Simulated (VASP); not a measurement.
# ZrS2 (P-3m1) in VASP: notebook

ZrS2 is run at these levels: PBE; tasks: single point.

Program: VASP 6.6.1. These are calculated values, not measurements. Logs are shortened: lines on timing, memory, paths and dates and some standing lists are left out, and cuts for length are marked.

## 1. The cell of the first run

It takes space group P-3m1 (No. 164, trigonal). The conventional cell has a = 3.542 Å, b = 3.542 Å, c = 5.372 Å, α = 90.00°, β = 90.00°, γ = 120.00°. Zr (site symmetry -3m) has 6 S at 2.52 Å within 3.3 Å. Within 3.3 Å of S (site symmetry 3m) lie 3 Zr at 2.52 Å and 3 S at 3.17 Å.

## 2. Single point, PBE

The input, INCAR:

```
SYSTEM = ZrS2
PREC = Accurate
ENCUT = 500
EDIFF = 1E-6
ISMEAR = 0
SIGMA = 0.01
LREAL = .False.
LASPH = .True.
NELM = 120
ALGO = Normal
ISIF = 2
LWAVE = .False.
LCHARG = .False.
GGA = PE
NBANDS = 19
GGA_COMPAT = .False.
```

The input, KPOINTS:

```
regular mesh
0
Gamma
  6 6 4
  0 0 0
```

The input, POSCAR:

```
ZrS2
1.0
    3.5424722689      0.0000000000      0.0000000000
   -1.7712361344      3.0678709771      0.0000000000
    0.0000000000      0.0000000000      5.3718340253
Zr S
1 2
Direct
    0.0000000000      0.0000000000      0.0000000000
    0.6666666667      0.3333333333      0.7253669024
    0.3333333333      0.6666666667      0.2746330976
```

Potentials or basis: VASP PAW PBE potentials, release 64 (Zr_sv, S).

Command:

```console
> cat potpaw_PBE.64/Zr_sv/POTCAR potpaw_PBE.64/S/POTCAR > POTCAR
> mpirun -np 1 vasp_std > vasp.out
```

OUTCAR:

```text
SYSTEM = ZrS2
   PREC = Accurate
   ENCUT = 500
   EDIFF = 1E-6
   ISMEAR = 0
   LREAL = .False.
   LASPH = .True.
   NELM = 120
   ISIF = 2
   GGA = PE

 ion  position               nearest neighbor table
   1  0.000  0.000  0.000-   2 2.52   3 2.52   2 2.52   3 2.52   2 2.52   3 2.52
   2  0.667  0.333  0.725-   1 2.52   1 2.52   1 2.52
   3  0.333  0.667  0.275-   1 2.52   1 2.52   1 2.52

  LATTYP: Found a hexagonal cell.
 ALAT       =     3.5424722689
 C/A-ratio  =     1.5164082080

  Lattice vectors:

 A1 = (   3.5424722689,   0.0000000000,   0.0000000000)
 A2 = (  -1.7712361344,   3.0678709771,   0.0000000000)
 A3 = (   0.0000000000,   0.0000000000,   5.3718340253)

Analysis of symmetry for initial positions (statically):
=====================================================================
 Subroutine PRICEL returns:
 Original cell was already a primitive cell.

 Routine SETGRP: Setting up the symmetry group for a
 hexagonal supercell.

 Subroutine GETGRP returns: Found 12 space group operations
 (whereof 12 operations were pure point group operations)
 out of a pool of 24 trial point group operations.

The static configuration has the point symmetry D_3d.

Analysis of symmetry for dynamics (positions and initial velocities):
=====================================================================
 Subroutine PRICEL returns:
 Original cell was already a primitive cell.

 Routine SETGRP: Setting up the symmetry group for a
 hexagonal supercell.

 Subroutine GETGRP returns: Found 12 space group operations
 (whereof 12 operations were pure point group operations)
 out of a pool of 24 trial point group operations.

The dynamic configuration has the point symmetry D_3d.

 Subroutine INISYM returns: Found 12 space group operations
 (whereof 12 operations are pure point group operations),
 and found     1 'primitive' translations

----------------------------------------------------------------------------------------

                                     Primitive cell

  volume of cell :      58.3803

  direct lattice vectors                    reciprocal lattice vectors
     3.542472269  0.000000000  0.000000000     0.282288731  0.162979475  0.000000000
    -1.771236134  3.067870977  0.000000000     0.000000000  0.325958949  0.000000000
     0.000000000  0.000000000  5.371834025     0.000000000  0.000000000  0.186156161

  length of vectors
     3.542472269  3.542472269  5.371834025     0.325958949  0.325958949  0.186156161

  position of ions in fractional coordinates (direct lattice)
     0.000000000  0.000000000  0.000000000
     0.666666667  0.333333333  0.725366902
     0.333333333  0.666666667  0.274633098

  ion indices of the primitive-cell ions
   primitive index   ion index
                 1           1
                 2           2
                 3           3

----------------------------------------------------------------------------------------

 KPOINTS: regular mesh

Automatic generation of k-mesh.
 Grid dimensions read from file:
 generate k-points for:    6    6    4

 Generating k-lattice:

  Cartesian coordinates                     Fractional coordinates (reciprocal lattice)
     0.047048122  0.027163246  0.000000000     0.166666667  0.000000000  0.000000000
     0.000000000  0.054326492  0.000000000     0.000000000  0.166666667  0.000000000
     0.000000000  0.000000000  0.046539040     0.000000000  0.000000000  0.250000000

  Length of vectors
     0.054326492  0.054326492  0.046539040

  Shift w.r.t. Gamma in fractional coordinates (k-lattice)
     0.000000000  0.000000000  0.000000000

 Subroutine IBZKPT returns following result:
 ===========================================

 Found     24 irreducible k-points:

 Following reciprocal coordinates:
            Coordinates               Weight
  0.000000  0.000000  0.000000      1.000000
  0.166667  0.000000  0.000000      6.000000
  0.333333  0.000000  0.000000      6.000000
  0.500000  0.000000  0.000000      3.000000
  0.166667  0.166667  0.000000      6.000000
  0.333333  0.166667  0.000000     12.000000
[... 16 lines left out ...]
  0.333333  0.166667  0.500000     12.000000
  0.333333  0.333333  0.500000      2.000000
   k-points           NKPTS =     24   k-points in BZ     NKDIM =     24   number of bands    NBANDS=     19
   number of dos      NEDOS =    301   number of ions     NIONS =      3
   total plane-waves  NPLWV =  31360
   dimension x,y,z NGX =    28 NGY =   28 NGZ =   40
   dimension x,y,z NGXF=    56 NGYF=   56 NGZF=   80
   ions per type =               1   2
   NGX,Y,Z   is equivalent  to a cutoff of  13.14, 13.14, 12.38 a.u.
   NGXF,Y,Z  is equivalent  to a cutoff of  26.28, 26.28, 24.76 a.u.
 SYSTEM =  ZrS2
   PREC   = accura    normal or accurate (medium, high low for compatibility)
   ISTART =      0    job   : 0-new  1-cont  2-samecut
   ICHARG =      2    charge: 1-file 2-atom 10-const
   ISPIN  =      1    spin polarized calculation?
   LNONCOLLINEAR =      F non collinear calculations
   LSORBIT =      F    spin-orbit coupling
   LASPH  =      T    aspherical Exc in radial PAW
   ENCUT  =  500.0 eV  36.75 Ry    6.06 a.u.   6.46  6.46  9.79*2*pi/ulx,y,z
   NELM   =    120;   NELMIN=  2; NELMDL= -5     # of ELM steps
   EDIFF  = 0.1E-05   stopping-criterion for ELM
   LREAL  =      F    real-space projection
   EDIFFG = 0.1E-04   stopping-criterion for IOM
   NSW    =      0    number of steps for IOM
   IBRION =     -1    ionic relax: 0-MD 1-quasi-New 2-CG
   NFREE  =      0    steps in history (QN), initial steepest desc. (CG)
   ISIF   =      2    stress and relaxation
   ISYM   =      2    0-nonsym 1-usesym 2-fastsym
   POTIM  = 0.5000    time-step for ionic-motion
   TEBEG  =    0.0;   TEEND  =   0.0 temperature during run
   PSTRESS=    0.0 pullay stress
   NELECT =      24.0000    total number of electrons
   NUPDOWN=      -1.0000    fix difference up-down
   EMIN   =  10.00;   EMAX   =-10.00  energy-range for DOS
   EFERMI =   0.00;   METHOD = LEGACY
   ISMEAR =     0;   SIGMA  =   0.01  broadening in eV -4-tet -1-fermi 0-gaus
   EFERMI_NEDOS =   21; number of points for ismear=-14 and -15
   IALGO  =     38    algorithm
   IMIX   =      4    mixing-type and parameters
     AMIX     =   0.40;   BMIX     =  1.00
     AMIX_MAG =   1.60;   BMIX_MAG =  1.00
  volume/ion in A,a.u.               =      19.46       131.32
  Fermi-wavevector in a.u.,A,eV,Ry     =   1.217278  2.300322 20.160655  1.481766
  Thomas-Fermi vector in A             =   2.352604
   LORBIT       =      0    0 simple, 1 ext, 2 COOP (PROOUT), +10 PAW based schemes
   GGA     = PE    functional components
   LHFCALC =     F    Hartree Fock is set to
   AEXX    =    0.0000 exact exchange contribution
   IVDW    =     0    specifies the selected vdW correction
   LEPSILON=     F    determine dielectric tensor
   LRPA    =     F    only Hartree local field effects (RPA)
 non-spin polarized calculation
 Gauss-broadening in eV      SIGMA  =   0.01
  energy-cutoff  :      500.00
  volume of cell :       58.38
 maximum number of plane-waves:      1500
 NGX is ok and might be reduce to    28

 number of electron      23.9999998 magnetization

 Free energy of the ion-electron system (eV)
  ---------------------------------------------------
  ext. energy  EPLUGINS =         0.00000000
  ---------------------------------------------------
  free energy    TOTEN  =       -21.08998975 eV

  energy without entropy =      -21.08998975  energy(sigma->0) =      -21.08998975

 E-fermi :   7.0643     XC(G=0): -10.4532

 val. band max:        7.0312336809   @ k =   0.0000   0.0000   0.0000
 cond. band min:       7.0989019154   @ k =   0.5000   0.0000   0.5000
 fundamental gap:      0.0676682345
 Fermi energy:         7.0642867777

 k-point     1 :       0.0000    0.0000    0.0000
  band No.  band energies     occupation
      1     -42.2758      2.00000
      2     -20.4094      2.00000
      3     -20.1920      2.00000
      4     -20.1920      2.00000
      5      -6.8868      2.00000
      6      -4.7076      2.00000
[... 11 lines left out ...]
     18      11.9658      0.00000
     19      13.0584      0.00000

 k-point     2 :       0.1667    0.0000    0.0000
  band No.  band energies     occupation
      1     -42.2680      2.00000
      2     -20.3877      2.00000
      3     -20.2893      2.00000
      4     -20.2127      2.00000
      5      -6.5605      2.00000
      6      -4.8213      2.00000
[... 11 lines left out ...]
     18      13.5995      0.00000
     19      14.4457      0.00000

 k-point     3 :       0.3333    0.0000    0.0000
  band No.  band energies     occupation
      1     -42.2526      2.00000
      2     -20.4789      2.00000
      3     -20.3424      2.00000
      4     -20.2536      2.00000
      5      -5.8239      2.00000
      6      -5.0364      2.00000
[... 11 lines left out ...]
     18      14.5037      0.00000
     19      15.0159      0.00000

 k-point     4 :       0.5000    0.0000    0.0000
  band No.  band energies     occupation
      1     -42.2448      2.00000
      2     -20.5701      2.00000
      3     -20.3202      2.00000
      4     -20.2739      2.00000
      5      -5.4277      2.00000
      6      -5.0931      2.00000
[... 407 lines left out ...]
     18      14.8735      0.00000
     19      14.9069      0.00000

 k-point    23 :       0.3333    0.1667    0.5000
  band No.  band energies     occupation
      1     -42.2448      2.00000
      2     -20.5204      2.00000
      3     -20.3291      2.00000
      4     -20.3184      2.00000
      5      -5.5573      2.00000
      6      -4.9237      2.00000
[... 11 lines left out ...]
     18      13.6377      0.00000
     19      15.0599      0.00000

 k-point    24 :       0.3333    0.3333    0.5000
  band No.  band energies     occupation
      1     -42.2409      2.00000
      2     -20.4517      2.00000
      3     -20.4517      2.00000
      4     -20.3115      2.00000
      5      -5.1674      2.00000
      6      -5.1674      2.00000
[... 11 lines left out ...]
     18      14.8881      0.00000
     19      15.6659      0.00000

------------------------ aborting loop because EDIFF is reached ----------------------------------------

  FORCE on cell =-STRESS in cart. coord.  units (eV):
  Direction    XX          YY          ZZ          XY          YZ          ZX
  --------------------------------------------------------------------------------------
  -------------------------------------------------------------------------------------
  Total        3.6270517      3.6270517      3.6421819      0.0000000      0.0000000     -0.0000000
  in kB       99.5401269     99.5401269     99.9553579      0.0000000      0.0000000     -0.0000000
  external PRESSURE =      99.6785372 kB  Pullay stress =       0.0000000 kB

 VOLUME and BASIS-vectors are now :
 -----------------------------------------------------------------------------
  energy-cutoff  :      500.00
  volume of cell :       58.38
      direct lattice vectors                 reciprocal lattice vectors
     3.542472269  0.000000000  0.000000000     0.282288731  0.162979475  0.000000000
    -1.771236134  3.067870977  0.000000000     0.000000000  0.325958949  0.000000000
     0.000000000  0.000000000  5.371834025     0.000000000  0.000000000  0.186156161

 POSITION                                       TOTAL-FORCE (eV/Angst)
 -----------------------------------------------------------------------------------
      0.00000      0.00000      0.00000        -0.000000      0.000000      0.000000
      1.77124      1.02262      3.89655        -0.000000     -0.000000     -0.004772
     -0.00000      2.04525      1.47528         0.000000      0.000000      0.004772
 -----------------------------------------------------------------------------------
    total drift:                                0.000000     -0.000000      0.000000

  FREE ENERGIE OF THE ION-ELECTRON SYSTEM (eV)
  ---------------------------------------------------
  free  energy   TOTEN  =       -21.0899897475 eV

  energy  without entropy=      -21.0899897461  energy(sigma->0) =      -21.08998975
```

Wall time 29 s (1 thread of AMD EPYC 7R43 (Zen 3), shared host); peak memory 0.15 GiB.

Results:

| Property | Result |
| --- | --- |
| Free energy | -21.0900 eV |
| Pressure | 10.0 GPa |
| Largest force | 0.005 eV/Å |
| Band gap on the k mesh | 0.07 eV (least direct gap 1.07 eV) |

Forces in eV/Å, atoms in the order of the input:
```
Zr   0.000  0.000  0.000
S    0.000  0.000 -0.005
S    0.000  0.000  0.005
```

Levels at points of the mesh, in eV from the valence-band top:
| k point | band 8 | band 9 | band 10 | band 11 | band 12 | band 13 | band 14 | band 15 | band 16 | band 17 |
| --- | --- | --- | --- | --- | --- | --- | --- | --- | --- | --- |
| (0.00, 0.00, 0.00) | -3.44 | -3.44 | -0.52 | -0.52 | 0.00 | 1.09 | 1.09 | 1.63 | 4.04 | 4.04 |
| (0.50, 0.00, 0.00) | -3.40 | -3.40 | -3.05 | -2.72 | -2.08 | 0.27 | 3.11 | 3.55 | 5.60 | 5.71 |
| (0.00, 0.00, 0.50) | -3.30 | -3.30 | -2.99 | -0.96 | -0.96 | 0.98 | 0.98 | 2.12 | 5.07 | 5.07 |
| (0.50, 0.00, 0.50) | -4.55 | -3.52 | -3.04 | -1.27 | -1.00 | 0.07 | 3.09 | 3.53 | 4.50 | 4.88 |

Caveat: the cell stands under pressure; semilocal functionals underestimate gaps, and a narrow one can read as zero.

(Part 1 of 2 ends here.)
